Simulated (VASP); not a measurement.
Write the native input for VASP 6.6.1 that does the following.

```yaml
Task: single point
Functional: PBE
Potentials_or_basis: VASP PAW PBE potentials, release 64 (Ni, Cl)
Cutoff: 600 eV
k_mesh: 4 × 4 × 4
Occupations: fermi-dirac, width 0.1 eV
Spin: no spin polarisation
Dipole_correction: no
Further_INCAR_settings: ALGO = Normal; EDIFF = 1e-06; NBANDS = 36
```

The structure of Ni2Cl lies in POSCAR:

```
Ni2Cl
1.0
    0.0000000000      3.5954340000      3.5954340000
    3.5954340000      0.0000000000      3.5954340000
    3.5954340000      3.5954340000      0.0000000000
Ni Cl
4 2
Direct
    0.6250000000      0.6250000000      0.6250000000
    0.1250000000      0.6250000000      0.6250000000
    0.6250000000      0.6250000000      0.1250000000
    0.6250000000      0.1250000000      0.6250000000
    0.0000000000      0.0000000000      0.0000000000
    0.2500000000      0.2500000000      0.2500000000
```

The input as run:

INCAR

```
PREC = Accurate
ENCUT = 600
EDIFF = 1E-6
ISMEAR = -1
SIGMA = 0.1
LREAL = F
LASPH = T
NELM = 120
ALGO = Normal
ISIF = 2
LWAVE = F
LCHARG = T
GGA = PE
LELF = T
LVHAR = T
NBANDS = 36
GGA_COMPAT = F
```

KPOINTS

```
regular mesh
0
Gamma
  4 4 4
```

Potentials or basis: VASP PAW PBE potentials, release 64 (Ni, Cl).

The run is started by

```console
$ cat potpaw_PBE.64/Ni/POTCAR potpaw_PBE.64/Cl/POTCAR > POTCAR
$ mpirun -np 1 vasp_std > vasp.out
```

It gave:

- Pressure: -5.5 GPa
- Band gap on the k mesh: zero (bands 27 and 28 overlap by 0.56 eV)

Caveat: the k points lie up to 0.38 Å⁻¹ apart, too coarse for converged energies and pressures of a metal; the run has no spin polarisation.

Run time: 98 s on 1 thread of Intel Xeon 8259CL (shared host), peak memory 0.26 GiB.
